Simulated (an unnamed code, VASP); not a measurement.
**Two plane-wave programs on Bi2Te2O3**

```
Bi Te O
1.0
     2.89002    1.66855    4.64730
    -2.89002    1.66855    4.64730
     0.00000   -3.33711    4.64730
Bi Te O
2 2 3
Direct
  0.21500 0.21500 0.21500
  0.78500 0.78500 0.78500
  0.50000 0.50000 0.50000
  0.00000 0.00000 0.00000
  0.00000 0.50000 0.50000
  0.50000 0.00000 0.50000
  0.50000 0.50000 0.00000
```

Change from the starting cell: species swapped into the Ni3Sn2S2 type (R-3m, No. 166).

Alike in both runs: task relaxation of cell and atoms; functional PBE; k mesh 3 × 3 × 3; occupations gaussian, width 0.15 eV; no spin polarisation.

|  | VASP | unnamed code |
| --- | --- | --- |
| version | VASP 6.6.1 | unnamed code |
| potentials or method | VASP PAW PBE potentials, release 64 (Bi_d, Te, O), cutoff 600 eV | scalar-relativistic, plane waves, PAW |
| valence electrons in the cell | 60 | 80 |

VASP gave:

* gap on the k mesh at the Fermi level, each at its own relaxed structure (eV): none
* relaxed volume (Å³/atom): 22.28
* relaxed length of the cell vector where the two differ most in proportion (Å): 6.216

Which values does the unnamed code return?

gap on the k mesh at the Fermi level, each at its own relaxed structure (eV): none; relaxed volume (Å³/atom): 22.05; relaxed length of the cell vector where the two differ most in proportion (Å): 6.177.

A gap of «none» marks a metal or a gap that the smearing closes. VASP's potentials hold 60 valence electrons a cell and the unnamed code's 80, so a difference there can come from the potentials and not from the codes.

The k mesh is coarse, so the values compare programs but aren't converged. Spin-orbit coupling is off throughout. Noted on VASP's run: the volume moved by over 15 %.

Cost of the runs:

|  | VASP | unnamed code |
| --- | --- | --- |
| wall time | not given | 13 s |
| run on | 1 core | 1 thread |
| processor | Intel Xeon Platinum 8259CL (Skylake/Cascade Lake) | Intel Xeon 6975P-C (Granite Rapids) |
| launch command | `mpirun -np 1 vasp_std > vasp.out` | `dft run input.yaml --threads 1 --pin off --max-ram 2560MiB --backend cpu --events-out ev --progress --plain --runs-dir out` |

Each time is that of a single run on a shared host, so it is rough. The unnamed code's time covers its whole relaxation, of 8 steps. The unnamed code was a development build.
